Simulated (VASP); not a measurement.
# Ca4Au in VASP: further runs

Runs on Ca4Au. Level: PBE. Tasks: single point, relaxation of cell and atoms.

Program: VASP 6.6.1. These are calculated values, not measurements. Logs are shortened: lines on timing, memory, paths and dates and some standing lists are left out, and cuts for length are marked.

## 1. The cell of the first run

The structure is cubic, space group I-43m (No. 217). Conventional cell: a = 7.152 Å, b = 7.152 Å, c = 7.152 Å, α = 90.00°, β = 90.00°, γ = 90.00°. Within 4.1 Å of Ca (site symmetry 3m) lie 2 Au at 3.09 to 3.10 Å and 6 Ca at 3.58 Å. Au (site symmetry -43m) has 8 Ca at 3.09 to 3.10 Å within 4.1 Å.

The cell was generated, and may not be a known phase.

## 2. Single point, PBE

Input file INCAR:

```
  PREC = Accurate
  ENCUT = 520
  EDIFF = 1E-6
  ISMEAR = 0
  SIGMA = 0.1
  LREAL = False
  LASPH = True
  NELM = 60
  ALGO = Normal
  ISIF = 2
  LWAVE = False
  LCHARG = False
  GGA = PE
  NBANDS = 34
```

Input file KPOINTS:

```
regular mesh
0
Gamma
  4 4 4
```

Input file POSCAR:

```
Ca4Au
1.0
   -3.5759876156      3.5759876156      3.5759876156
    3.5759876156     -3.5759876156      3.5759876156
    3.5759876156      3.5759876156     -3.5759876156
Ca Au
4 1
Direct
    0.0000000000      0.5012008864      0.0000000000
    0.4987991136      0.4987991136      0.4987991136
    0.0000000000      0.0000000000      0.5012008864
    0.5012008864      0.0000000000      0.0000000000
    0.0000000000      0.0000000000      0.0000000000
```

Potentials or basis: VASP PAW PBE potentials, release 64 (Ca_sv, Au).

Command:

```
$ cat potpaw_PBE.64/Ca_sv/POTCAR potpaw_PBE.64/Au/POTCAR > POTCAR
$ mpirun -np 1 vasp_std > vasp.out
```

OUTCAR:

```text
PREC = Accurate
   ENCUT = 520
   EDIFF = 1E-6
   ISMEAR = 0
   LREAL = False
   LASPH = True
   NELM = 60
   ISIF = 2
   GGA = PE

 ion  position               nearest neighbor table
   1  0.000  0.501  0.000-   5 3.09   5 3.10
   2  0.499  0.499  0.499-   5 3.09   5 3.10
   3  0.000  0.000  0.501-   5 3.09   5 3.10
   4  0.501  0.000  0.000-   5 3.09   5 3.10
   5  0.000  0.000  0.000-   1 3.09   2 3.09   3 3.09   4 3.09   1 3.10   3 3.10   4 3.10   2 3.10

  LATTYP: Found a body centered cubic cell.
 ALAT       =     7.1519752312

  Lattice vectors:

 A1 = (  -3.5759876156,   3.5759876156,   3.5759876156)
 A2 = (   3.5759876156,  -3.5759876156,   3.5759876156)
 A3 = (   3.5759876156,   3.5759876156,  -3.5759876156)

Analysis of symmetry for initial positions (statically):
=====================================================================
 Subroutine PRICEL returns:
 Original cell was already a primitive cell.

 Routine SETGRP: Setting up the symmetry group for a
 body centered cubic supercell.

 Subroutine GETGRP returns: Found 24 space group operations
 (whereof 24 operations were pure point group operations)
 out of a pool of 48 trial point group operations.

The static configuration has the point symmetry T_d .

Analysis of symmetry for dynamics (positions and initial velocities):
=====================================================================
 Subroutine PRICEL returns:
 Original cell was already a primitive cell.

 Routine SETGRP: Setting up the symmetry group for a
 body centered cubic supercell.

 Subroutine GETGRP returns: Found 24 space group operations
 (whereof 24 operations were pure point group operations)
 out of a pool of 48 trial point group operations.

The dynamic configuration has the point symmetry T_d .

 Subroutine INISYM returns: Found 24 space group operations
 (whereof 24 operations are pure point group operations),
 and found     1 'primitive' translations

----------------------------------------------------------------------------------------

                                     Primitive cell

  volume of cell :     182.9144

  direct lattice vectors                    reciprocal lattice vectors
    -3.575987616  3.575987616  3.575987616     0.000000000  0.139821513  0.139821513
     3.575987616 -3.575987616  3.575987616     0.139821513  0.000000000  0.139821513
     3.575987616  3.575987616 -3.575987616     0.139821513  0.139821513  0.000000000

  length of vectors
     6.193792237  6.193792237  6.193792237     0.197737480  0.197737480  0.197737480

  position of ions in fractional coordinates (direct lattice)
     0.000000000  0.501200886  0.000000000
     0.498799114  0.498799114  0.498799114
     0.000000000  0.000000000  0.501200886
     0.501200886  0.000000000  0.000000000
     0.000000000  0.000000000  0.000000000

  ion indices of the primitive-cell ions
   primitive index   ion index
                 1           1
                 2           2
                 3           3
                 4           4
                 5           5

----------------------------------------------------------------------------------------

 KPOINTS: regular mesh

Automatic generation of k-mesh.
 Grid dimensions read from file:
 generate k-points for:    4    4    4

 Generating k-lattice:

  Cartesian coordinates                     Fractional coordinates (reciprocal lattice)
     0.000000000  0.034955378  0.034955378     0.250000000  0.000000000  0.000000000
     0.034955378  0.000000000  0.034955378     0.000000000  0.250000000  0.000000000
     0.034955378  0.034955378  0.000000000     0.000000000  0.000000000  0.250000000

  Length of vectors
     0.049434370  0.049434370  0.049434370

  Shift w.r.t. Gamma in fractional coordinates (k-lattice)
     0.000000000  0.000000000  0.000000000

 Subroutine IBZKPT returns following result:
 ===========================================

 Found      8 irreducible k-points:

 Following reciprocal coordinates:
            Coordinates               Weight
  0.000000  0.000000  0.000000      1.000000
  0.250000  0.000000  0.000000     12.000000
  0.500000  0.000000  0.000000      6.000000
  0.250000  0.250000  0.000000     24.000000
  0.250000  0.250000  0.250000      2.000000
 -0.250000  0.250000  0.250000      6.000000
  0.500000  0.500000  0.250000     12.000000
  0.500000  0.500000  0.500000      1.000000
   k-points           NKPTS =      8   k-points in BZ     NKDIM =      8   number of bands    NBANDS=     34
   number of dos      NEDOS =    301   number of ions     NIONS =      5
   total plane-waves  NPLWV = 110592
   dimension x,y,z NGX =    48 NGY =   48 NGZ =   48
   dimension x,y,z NGXF=    96 NGYF=   96 NGZF=   96
   ions per type =               4   1
   NGX,Y,Z   is equivalent  to a cutoff of  12.88, 12.88, 12.88 a.u.
   NGXF,Y,Z  is equivalent  to a cutoff of  25.77, 25.77, 25.77 a.u.
 SYSTEM =  unknown system
   PREC   = accura    normal or accurate (medium, high low for compatibility)
   ISTART =      0    job   : 0-new  1-cont  2-samecut
   ICHARG =      2    charge: 1-file 2-atom 10-const
   ISPIN  =      1    spin polarized calculation?
   LNONCOLLINEAR =      F non collinear calculations
   LSORBIT =      F    spin-orbit coupling
   LASPH  =      T    aspherical Exc in radial PAW
   ENCUT  =  520.0 eV  38.22 Ry    6.18 a.u.  11.52 11.52 11.52*2*pi/ulx,y,z
   NELM   =     60;   NELMIN=  2; NELMDL= -5     # of ELM steps
   EDIFF  = 0.1E-05   stopping-criterion for ELM
   LREAL  =      F    real-space projection
   EDIFFG = 0.1E-04   stopping-criterion for IOM
   NSW    =      0    number of steps for IOM
   IBRION =     -1    ionic relax: 0-MD 1-quasi-New 2-CG
   NFREE  =      0    steps in history (QN), initial steepest desc. (CG)
   ISIF   =      2    stress and relaxation
   ISYM   =      2    0-nonsym 1-usesym 2-fastsym
   POTIM  = 0.5000    time-step for ionic-motion
   TEBEG  =    0.0;   TEEND  =   0.0 temperature during run
   PSTRESS=    0.0 pullay stress
   NELECT =      51.0000    total number of electrons
   NUPDOWN=      -1.0000    fix difference up-down
   EMIN   =  10.00;   EMAX   =-10.00  energy-range for DOS
   EFERMI =   0.00;   METHOD = LEGACY
   ISMEAR =     0;   SIGMA  =   0.10  broadening in eV -4-tet -1-fermi 0-gaus
   EFERMI_NEDOS =   21; number of points for ismear=-14 and -15
   IALGO  =     38    algorithm
   IMIX   =      4    mixing-type and parameters
     AMIX     =   0.40;   BMIX     =  1.00
     AMIX_MAG =   1.60;   BMIX_MAG =  1.00
  volume/ion in A,a.u.               =      36.58       246.87
  Fermi-wavevector in a.u.,A,eV,Ry     =   1.069504  2.021069 15.562858  1.143838
  Thomas-Fermi vector in A             =   2.205185
   LORBIT       =      0    0 simple, 1 ext, 2 COOP (PROOUT), +10 PAW based schemes
   GGA     = PE    functional components
   LHFCALC =     F    Hartree Fock is set to
   AEXX    =    0.0000 exact exchange contribution
   IVDW    =     0    specifies the selected vdW correction
   LEPSILON=     F    determine dielectric tensor
   LRPA    =     F    only Hartree local field effects (RPA)
 non-spin polarized calculation
 Gauss-broadening in eV      SIGMA  =   0.10
  energy-cutoff  :      520.00
  volume of cell :      182.91
 maximum number of plane-waves:      4976
 NGX is ok and might be reduce to    48

 number of electron      51.0000007 magnetization

 Free energy of the ion-electron system (eV)
  ---------------------------------------------------
  ext. energy  EPLUGINS =         0.00000000
  ---------------------------------------------------
  free energy    TOTEN  =       -11.85068228 eV

  energy without entropy =      -11.81449361  energy(sigma->0) =      -11.83258794

 E-fermi :   2.7168     XC(G=0):  -8.1820

 val. band max:        2.6716739566   @ k =   0.0000   0.0000   0.0000
 cond. band min:       2.7192491513   @ k =   0.5000   0.5000   0.2500
 fundamental gap:      0.0475751946
 Fermi energy:         2.7167865345

 k-point     1 :       0.0000    0.0000    0.0000
  band No.  band energies     occupation
      1     -39.3301      2.00000
      2     -39.3008      2.00000
      3     -39.3008      2.00000
      4     -39.3008      2.00000
      5     -20.4336      2.00000
      6     -20.4336      2.00000
[... 26 lines left out ...]
     33       3.9728      0.00000
     34       4.8634      0.00000

 k-point     2 :       0.2500    0.0000    0.0000
  band No.  band energies     occupation
      1     -39.3257      2.00000
      2     -39.3050      2.00000
      3     -39.3009      2.00000
      4     -39.3008      2.00000
      5     -20.4259      2.00000
      6     -20.4251      2.00000
[... 26 lines left out ...]
     33       4.6085      0.00000
     34       4.6102      0.00000

 k-point     3 :       0.5000    0.0000    0.0000
  band No.  band energies     occupation
      1     -39.3154      2.00000
      2     -39.3152      2.00000
      3     -39.3009      2.00000
      4     -39.3008      2.00000
      5     -20.4203      2.00000
      6     -20.4190      2.00000
[... 26 lines left out ...]
     33       4.7059      0.00000
     34       4.9890      0.00000

 k-point     4 :       0.2500    0.2500    0.0000
  band No.  band energies     occupation
      1     -39.3183      2.00000
      2     -39.3080      2.00000
      3     -39.3080      2.00000
      4     -39.2979      2.00000
      5     -20.4168      2.00000
      6     -20.3894      2.00000
[... 26 lines left out ...]
     33       4.5684      0.00000
     34       5.0302      0.00000

 k-point     5 :       0.2500    0.2500    0.2500
  band No.  band energies     occupation
      1     -39.3081      2.00000
      2     -39.3081      2.00000
      3     -39.3081      2.00000
      4     -39.3081      2.00000
      5     -20.3524      2.00000
      6     -20.3524      2.00000
[... 26 lines left out ...]
     33       4.6956      0.00000
     34       5.1436      0.00000

 k-point     6 :      -0.2500    0.2500    0.2500
  band No.  band energies     occupation
      1     -39.3226      2.00000
      2     -39.3080      2.00000
      3     -39.3080      2.00000
      4     -39.2937      2.00000
      5     -20.4452      2.00000
      6     -20.4114      2.00000
[... 26 lines left out ...]
     33       4.5102      0.00000
     34       4.9202      0.00000

 k-point     7 :       0.5000    0.5000    0.2500
  band No.  band energies     occupation
      1     -39.3152      2.00000
      2     -39.3152      2.00000
      3     -39.3109      2.00000
      4     -39.2908      2.00000
      5     -20.4438      2.00000
      6     -20.4276      2.00000
[... 26 lines left out ...]
     33       4.3482      0.00000
     34       5.1254      0.00000

 k-point     8 :       0.5000    0.5000    0.5000
  band No.  band energies     occupation
      1     -39.3151      2.00000
      2     -39.3151      2.00000
      3     -39.3151      2.00000
      4     -39.2866      2.00000
      5     -20.4566      2.00000
      6     -20.4566      2.00000
[... 26 lines left out ...]
     33       4.0884      0.00000
     34       5.3551      0.00000

------------------------ aborting loop because EDIFF is reached ----------------------------------------

  FORCE on cell =-STRESS in cart. coord.  units (eV):
  Direction    XX          YY          ZZ          XY          YZ          ZX
  --------------------------------------------------------------------------------------
  -------------------------------------------------------------------------------------
  Total        0.0699083      0.0699083      0.0699083      0.0000000      0.0000000     -0.0000000
  in kB        0.6123381      0.6123381      0.6123381      0.0000000      0.0000000     -0.0000000
  external PRESSURE =       0.6123381 kB  Pullay stress =       0.0000000 kB

 VOLUME and BASIS-vectors are now :
 -----------------------------------------------------------------------------
  energy-cutoff  :      520.00
  volume of cell :      182.91
      direct lattice vectors                 reciprocal lattice vectors
    -3.575987616  3.575987616  3.575987616     0.000000000  0.139821513  0.139821513
     3.575987616 -3.575987616  3.575987616     0.139821513  0.000000000  0.139821513
     3.575987616  3.575987616 -3.575987616     0.139821513  0.139821513  0.000000000

 POSITION                                       TOTAL-FORCE (eV/Angst)
 -----------------------------------------------------------------------------------
      1.79229     -1.79229      1.79229        -0.006295      0.006295     -0.006295
      1.78370      1.78370      1.78370         0.006295      0.006295      0.006295
      1.79229      1.79229     -1.79229        -0.006295     -0.006295      0.006295
     -1.79229      1.79229      1.79229         0.006295     -0.006295     -0.006295
      0.00000      0.00000      0.00000         0.000000     -0.000000      0.000000
 -----------------------------------------------------------------------------------
    total drift:                               -0.000000     -0.000000     -0.000000

  FREE ENERGIE OF THE ION-ELECTRON SYSTEM (eV)
  ---------------------------------------------------
  free  energy   TOTEN  =       -11.8506822780 eV

  energy  without entropy=      -11.8144936066  energy(sigma->0) =      -11.83258794
```

Wall time 67 s (1 thread of Intel Xeon 8259CL, shared host); peak memory 0.33 GiB.

What came out:

```
Free energy            : -11.8507 eV
Pressure               : 0.1 GPa
Largest force          : 0.011 eV/Å
Band gap on the k mesh : zero (an odd number of electrons rules out a gap without spin polarisation)
```

Forces in eV/Å, atoms in the order of the input:
```
Ca  -0.006  0.006 -0.006
Ca   0.006  0.006  0.006
Ca  -0.006 -0.006  0.006
Ca   0.006 -0.006 -0.006
Au   0.000  0.000  0.000
```

Caveat: spin-orbit coupling is left out, which moves the levels of the heavy elements.

(Continued in part 2 of 2.)

The gap in the log of VASP goes by the Fermi energy; the results here count the filled bands.